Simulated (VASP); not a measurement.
Wanted: the native input for a VASP 6.6.1 run.

- Task: single point
- Functional: LDA
- Potentials or basis: VASP PAW LDA potentials, release 64 (Pd)
- Cutoff: 520 eV
- k mesh: 3 × 3 × 1
- Occupations: fermi-dirac, width 0.1 eV
- Spin: no spin polarisation
- Dipole correction: no
- Further INCAR settings: ALGO = Normal; EDIFF = 1e-07; NBANDS = 72

The structure of Pd lies in POSCAR:

```
Pd
1.0
    5.5012910000      0.0000000000      0.0000000000
    2.7506450000      4.7642580000      0.0000000000
    0.0000000000      0.0000000000     16.4917850000
Pd
12
Direct
    0.1666670592      0.1666576411      0.0606362501
    0.6666769660      0.1666576411      0.0606362501
    0.1666555179      0.6666725438      0.0606362501
    0.6666654247      0.6666725438      0.0606362501
   -0.1714260778      0.4023291770      0.1717279239
    0.2903644176      0.3769737071      0.1920228768
   -0.2515816637      0.9437146351      0.1931507111
    0.2902930960      0.8911775979      0.1978257660
    0.0808855391      0.1654612324      0.3243433018
    0.5512353896      0.0347168436      0.3693475267
    0.0275766625      0.7223370355      0.3275448958
    0.5872854456      0.5646209756      0.3179946864
```

The input as run:

INCAR

```
SYSTEM = Pd
PREC = Accurate
ENCUT = 520
EDIFF = 1E-7
ISMEAR = -1
SIGMA = 0.1
LREAL = .False.
LASPH = .True.
NELM = 60
ALGO = Normal
ISIF = 2
LWAVE = .False.
LCHARG = .True.
GGA = CA
LELF = .True.
LVHAR = .True.
NBANDS = 72
```

KPOINTS

```
Automatic mesh
0
Gamma
  3 3 1
  0 0 0
```

Potentials or basis: VASP PAW LDA potentials, release 64 (Pd).

Command:

```bash
$ cat potpaw_LDA.64/Pd/POTCAR > POTCAR
$ mpirun -np 1 vasp_std > vasp.out
```

It gave:

```
Largest force          : 5.056 eV/Å
Band gap on the k mesh : zero (bands 60 and 61 overlap by 0.24 eV)
```

Caveat: the k points lie up to 0.44 Å⁻¹ apart; the atoms stand as in a frame of molecular dynamics; there is no dipole correction, which matters where the two faces differ.

Run time: 6.3 min on 1 thread of Intel(R) Xeon(R) Platinum 8488C (Sapphire Rapids), on a shared host, peak memory 0.42 GiB.
